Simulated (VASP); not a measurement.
# LiF in VASP: notebook

Runs on LiF. Level: PBE. Tasks: single point, relaxation of cell and atoms.

All numbers are computed with VASP 6.6.1; they aren't measurements. Logs are shortened: lines on timing, memory, paths and dates and some standing lists are left out, and cuts for length are marked.

## (1) The cell of the first run

The structure is cubic, space group Fm-3m (No. 225). Conventional cell: a = 4.069 Å, b = 4.069 Å, c = 4.069 Å, α = 90.00°, β = 90.00°, γ = 90.00°. Li (site symmetry m-3m) has 6 F at 2.03 Å within 2.7 Å. F (site symmetry m-3m) has 6 Li at 2.03 Å within 2.7 Å.

## (2) Single point, PBE

INCAR

```
ALGO = Normal
EDIFF = 1E-6
ENCUT = 520
GGA = PE
ISIF = 2
ISMEAR = 0
LASPH = T
LCHARG = F
LREAL = F
LWAVE = F
NBANDS = 12
NELM = 100
PREC = Accurate
SIGMA = 0.1
```

KPOINTS

```
k-points
0
Gamma
  8 8 8
```

POSCAR

```
LiF
1.0
    0.0000000000      2.0343030395      2.0343030395
    2.0343030395      0.0000000000      2.0343030395
    2.0343030395      2.0343030395      0.0000000000
Li F
1 1
Direct
    0.5000000000      0.5000000000      0.5000000000
    0.0000000000      0.0000000000      0.0000000000
```

Potentials or basis: VASP PAW PBE potentials, release 64 (Li_sv, F).

Started as:

```bash
> cat potpaw_PBE.64/Li_sv/POTCAR potpaw_PBE.64/F/POTCAR > POTCAR
> mpirun -np 1 vasp_std > vasp.out
```

OUTCAR:

```text
EDIFF = 1E-6
   ENCUT = 520
   GGA = PE
   ISIF = 2
   ISMEAR = 0
   LASPH = T
   LREAL = F
   NELM = 100
   PREC = Accurate

 ion  position               nearest neighbor table
   1  0.500  0.500  0.500-   2 2.03   2 2.03   2 2.03   2 2.03   2 2.03   2 2.03
   2  0.000  0.000  0.000-   1 2.03   1 2.03   1 2.03   1 2.03   1 2.03   1 2.03

  LATTYP: Found a face centered cubic cell.
 ALAT       =     4.0686060790

  Lattice vectors:

 A1 = (   0.0000000000,   2.0343030395,   2.0343030395)
 A2 = (   2.0343030395,   0.0000000000,   2.0343030395)
 A3 = (   2.0343030395,   2.0343030395,   0.0000000000)

Analysis of symmetry for initial positions (statically):
=====================================================================
 Subroutine PRICEL returns:
 Original cell was already a primitive cell.

 Routine SETGRP: Setting up the symmetry group for a
 face centered cubic supercell.

 Subroutine GETGRP returns: Found 48 space group operations
 (whereof 48 operations were pure point group operations)
 out of a pool of 48 trial point group operations.

The static configuration has the point symmetry O_h .

Analysis of symmetry for dynamics (positions and initial velocities):
=====================================================================
 Subroutine PRICEL returns:
 Original cell was already a primitive cell.

 Routine SETGRP: Setting up the symmetry group for a
 face centered cubic supercell.

 Subroutine GETGRP returns: Found 48 space group operations
 (whereof 48 operations were pure point group operations)
 out of a pool of 48 trial point group operations.

The dynamic configuration has the point symmetry O_h .

 Subroutine INISYM returns: Found 48 space group operations
 (whereof 48 operations are pure point group operations),
 and found     1 'primitive' translations

----------------------------------------------------------------------------------------

                                     Primitive cell

  volume of cell :      16.8375

  direct lattice vectors                    reciprocal lattice vectors
     0.000000000  2.034303040  2.034303040    -0.245784424  0.245784424  0.245784424
     2.034303040  0.000000000  2.034303040     0.245784424 -0.245784424  0.245784424
     2.034303040  2.034303040  0.000000000     0.245784424  0.245784424 -0.245784424

  length of vectors
     2.876938948  2.876938948  2.876938948     0.425711109  0.425711109  0.425711109

  position of ions in fractional coordinates (direct lattice)
     0.500000000  0.500000000  0.500000000
     0.000000000  0.000000000  0.000000000

  ion indices of the primitive-cell ions
[... 82 lines left out ...]
   ISYM   =      2    0-nonsym 1-usesym 2-fastsym
   POTIM  = 0.5000    time-step for ionic-motion
   TEBEG  =    0.0;   TEEND  =   0.0 temperature during run
   PSTRESS=    0.0 pullay stress
   NELECT =      10.0000    total number of electrons
   NUPDOWN=      -1.0000    fix difference up-down
   EMIN   =  10.00;   EMAX   =-10.00  energy-range for DOS
   EFERMI =   0.00;   METHOD = LEGACY
   ISMEAR =     0;   SIGMA  =   0.10  broadening in eV -4-tet -1-fermi 0-gaus
   EFERMI_NEDOS =   21; number of points for ismear=-14 and -15
   IALGO  =     38    algorithm
   IMIX   =      4    mixing-type and parameters
     AMIX     =   0.40;   BMIX     =  1.00
     AMIX_MAG =   1.60;   BMIX_MAG =  1.00
  volume/ion in A,a.u.               =       8.42        56.81
  Fermi-wavevector in a.u.,A,eV,Ry     =   1.376097  2.600447 25.764593  1.893644
  Thomas-Fermi vector in A             =   2.501373
   LORBIT       =      0    0 simple, 1 ext, 2 COOP (PROOUT), +10 PAW based schemes
   GGA     = PE    functional components
   LHFCALC =     F    Hartree Fock is set to
   AEXX    =    0.0000 exact exchange contribution
   IVDW    =     0    specifies the selected vdW correction
   LEPSILON=     F    determine dielectric tensor
   LRPA    =     F    only Hartree local field effects (RPA)
 non-spin polarized calculation
 Gauss-broadening in eV      SIGMA  =   0.10
  energy-cutoff  :      520.00
  volume of cell :       16.84
 maximum number of plane-waves:       469
 NGX is ok and might be reduce to    24

 number of electron      10.0000000 magnetization

 number of electron       9.9999992 magnetization

 Free energy of the ion-electron system (eV)
  ---------------------------------------------------
  ext. energy  EPLUGINS =         0.00000000
  ---------------------------------------------------
  free energy    TOTEN  =        -9.64094843 eV

  energy without entropy =       -9.64094843  energy(sigma->0) =       -9.64094843

 E-fermi :  -0.7775     XC(G=0):  -9.8367

 val. band max:       -1.1968699204   @ k =   0.0000   0.0000   0.0000
 cond. band min:       7.6281563543   @ k =   0.0000   0.0000   0.0000
 fundamental gap:      8.8250262747
 Fermi energy:        -0.7775438087

 k-point     1 :       0.0000    0.0000    0.0000
  band No.  band energies     occupation
      1     -42.1873      2.00000
      2     -21.0899      2.00000
      3      -1.1969      2.00000
      4      -1.1969      2.00000
      5      -1.1969      2.00000
      6       7.6282      0.00000
      7      22.3734      0.00000
      8      22.3734      0.00000
      9      22.3734      0.00000
     10      22.8306      0.00000
     11      22.8306      0.00000
     12      22.8306      0.00000
[... 331 lines left out ...]
 k-point    24 :      -0.3750    0.2500    0.1250
  band No.  band energies     occupation
      1     -42.1288      2.00000
      2     -20.5695      2.00000
      3      -3.4351      2.00000
      4      -2.3691      2.00000
      5      -1.6570      2.00000
      6      11.1190      0.00000
      7      14.2739      0.00000
      8      17.4845      0.00000
      9      17.6188      0.00000
     10      25.9774      0.00000
     11      27.0697      0.00000
     12      32.4708      0.00000

 [... further k-points ...]
[... 5 lines left out ...]
  --------------------------------------------------------------------------------------
  -------------------------------------------------------------------------------------
  Total       -0.0514393     -0.0514393     -0.0514393      0.0000000      0.0000000      0.0000000
  in kB       -4.8947265     -4.8947265     -4.8947265      0.0000000      0.0000000      0.0000000
  external PRESSURE =      -4.8947265 kB  Pullay stress =       0.0000000 kB

 VOLUME and BASIS-vectors are now :
 -----------------------------------------------------------------------------
  energy-cutoff  :      520.00
  volume of cell :       16.84
      direct lattice vectors                 reciprocal lattice vectors
     0.000000000  2.034303040  2.034303040    -0.245784424  0.245784424  0.245784424
     2.034303040  0.000000000  2.034303040     0.245784424 -0.245784424  0.245784424
     2.034303040  2.034303040  0.000000000     0.245784424  0.245784424 -0.245784424

 POSITION                                       TOTAL-FORCE (eV/Angst)
 -----------------------------------------------------------------------------------
      2.03430      2.03430      2.03430        -0.000000      0.000000     -0.000000
      0.00000      0.00000      0.00000         0.000000     -0.000000      0.000000
 -----------------------------------------------------------------------------------
    total drift:                                0.000000     -0.000000     -0.000000

  FREE ENERGIE OF THE ION-ELECTRON SYSTEM (eV)
  ---------------------------------------------------
  free  energy   TOTEN  =        -9.6409484324 eV

  energy  without entropy=       -9.6409484324  energy(sigma->0) =       -9.64094843
```

OSZICAR:

```text
N       E                     dE             d eps       ncg     rms          rms(c)
DAV:   1     0.304918163626E+02    0.30492E+02   -0.51014E+03   700   0.887E+02
DAV:   2    -0.814858054447E+01   -0.38640E+02   -0.37686E+02   864   0.191E+02
DAV:   3    -0.101091249953E+02   -0.19605E+01   -0.19424E+01  1048   0.317E+01
DAV:   4    -0.101523864051E+02   -0.43261E-01   -0.43259E-01   804   0.436E+00
DAV:   5    -0.101528232281E+02   -0.43682E-03   -0.43682E-03   888   0.357E-01    0.455E+00
DAV:   6    -0.962955337210E+01    0.52327E+00   -0.25458E+00   764   0.981E+00    0.141E+00
DAV:   7    -0.963387852449E+01   -0.43252E-02   -0.17768E-02   960   0.118E+00    0.867E-01
DAV:   8    -0.964083034604E+01   -0.69518E-02   -0.15620E-02   864   0.129E+00    0.112E-01
DAV:   9    -0.964085689961E+01   -0.26554E-04   -0.90802E-04   812   0.273E-01    0.437E-02
DAV:  10    -0.964094479853E+01   -0.87899E-04   -0.14281E-04   800   0.926E-02    0.153E-02
DAV:  11    -0.964094783942E+01   -0.30409E-05   -0.63877E-06   880   0.237E-02    0.171E-03
DAV:  12    -0.964094843244E+01   -0.59302E-06   -0.55054E-07   812   0.641E-03
   1 F= -.96409484E+01 E0= -.96409484E+01  d E =-.199228E-10
```

stdout:

```text
POSCAR found type information on POSCAR LiF
 POSCAR found :  2 types and       2 ions
 scaLAPACK will be used
 LDA part: xc-table for (Slater+PW92), standard interpolation
 POSCAR, INCAR and KPOINTS ok, starting setup
 FFT: planning ... GRIDC
 FFT: planning ... GRID_SOFT
 FFT: planning ... GRID
 WAVECAR not read
 entering main loop
```

Run time: 11 s. Hardware: 1 thread of Intel Xeon Platinum 8259CL at 2.50GHz (Skylake/Cascade Lake), shared host; peak memory 0.13 GiB.

What came out:

```
Free energy            : -9.6409 eV
Band gap on the k mesh : 8.83 eV
```

Levels at points of the mesh, in eV from the valence-band top:
| k point | band 2 | band 3 | band 4 | band 5 | band 6 | band 7 | band 8 | band 9 |
| --- | --- | --- | --- | --- | --- | --- | --- | --- |
| (0.00, 0.00, 0.00) | -19.89 | 0.00 | 0.00 | 0.00 | 8.83 | 23.57 | 23.57 | 23.57 |
| (0.50, 0.00, 0.00) | -19.48 | -2.43 | -0.22 | -0.22 | 10.62 | 16.38 | 18.65 | 18.65 |
| (0.50, 0.50, 0.00) | -19.24 | -2.88 | -0.95 | -0.95 | 14.53 | 16.33 | 17.09 | 19.88 |

Caveat: the cutoff is under 1.25 times the usual one of these potentials, so pressure, stress and relaxed cells hold a basis-set (Pulay) error. A k mesh can miss the band edges.

(Continued in part 2 of 2.)
